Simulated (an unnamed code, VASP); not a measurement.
## One calculation of BN, two programs

Contents of POSCAR:

```
BN
1.0
    0.0000000000      1.8130010000      1.8673910300
    1.8130010000      0.0000000000      1.8673910300
    1.8130010000      1.8130010000      0.0000000000
B N
1 1
Direct
    0.0000000000      0.0000000000      0.0000000000
    0.7500000000      0.7500000000      0.7500000000
```

File INCAR.step1:

```
SYSTEM = BN
PREC = Accurate
ENCUT = 1460
ISMEAR = 0
SIGMA = 0.05
LREAL = .False.
LASPH = .True.
NELM = 120
NBANDS = 11
GGA = PE
ALGO = Normal
EDIFF = 1E-5
LWAVE = .True.
LCHARG = .False.
GGA_COMPAT = .False.
```

The input INCAR.step2:

```
SYSTEM = BN
PREC = Accurate
ENCUT = 1460
EDIFF = 1E-6
ISMEAR = 0
SIGMA = 0.05
LREAL = .False.
LASPH = .True.
NELM = 120
ALGO = Normal
ISIF = 2
LWAVE = .False.
LCHARG = .False.
METAGGA = R2SCAN
LMIXTAU = .True.
NBANDS = 11
ISTART = 1
GGA_COMPAT = .False.
```

The input KPOINTS:

```
Automatic mesh
0
Gamma
  12 12 12
  0 0 0
```

Input for the unnamed code:

```yaml
crystal:
  lattice:
    - [0.0, 1.813001, 1.86739103]
    - [1.813001, 0.0, 1.86739103]
    - [1.813001, 1.813001, 0.0]
  atoms:
    - { symbol: B, position: [0.0, 0.0, 0.0] }
    - { symbol: "N", position: [0.75, 0.75, 0.75] }
basis:
  ecutwfc: 500
kpoints:
  mp_grid: { grid: [12, 12, 12] }
hamiltonian:
  xc: r2scan
scf:
  occupations: { method: gaussian, width: 0.05 }
output:
  forces: true
  stress: true
  eigenvalues: true
```

Change from the starting cell: strain +0.000 along x and y, +0.030 along z, atoms carried along.

Alike in both runs: task single point; functional r2SCAN; k mesh 12 × 12 × 12; occupations gaussian, width 0.05 eV; no spin polarisation.

|  | VASP | unnamed code |
| --- | --- | --- |
| version | VASP 6.6.1 | unnamed code |
| potentials or method | VASP PAW PBE potentials, release 64 (B_h, N_h) | scalar-relativistic, plane waves, PAW |
| plane-wave cutoff (eV) | 1460 | 500 |
| valence electrons in the cell | 8 | 8 |

|  | VASP | unnamed code | unnamed code less VASP |
| --- | --- | --- | --- |
| gap on the k mesh at the Fermi level (eV) | 4.68 | 4.68 | +0.005 |
| least direct gap on the mesh (eV) | 9.19 | 9.21 | +0.015 |
| pressure (GPa) | -16.0 | -15.6 | +0.39 |
| traceless stress, the component that is largest in VASP (GPa) | -12.77 | -12.74 | +0.024 |

VASP's potentials were made for PBE, not for r2SCAN.

Cost of the runs:

|  | unnamed code | VASP |
| --- | --- | --- |
| wall time | 6.8 s | not given |
| run on | 1 thread | 1 core |
| processor | Intel Xeon at 2.5 GHz (Skylake/Cascade Lake) | Intel Xeon Platinum 8488C (Sapphire Rapids) |
| launch command | `dft run input.yaml --threads 1 --pin off --max-ram 2560MiB --backend cpu --events-out ev --progress --plain --runs-dir out` | `mpirun -np 1 vasp_std > vasp.out` |

Each run was timed once on a host shared with other jobs, which can slow it. A time includes anything else that the run computed. The unnamed code was a development build. These times show the scale of the cost.
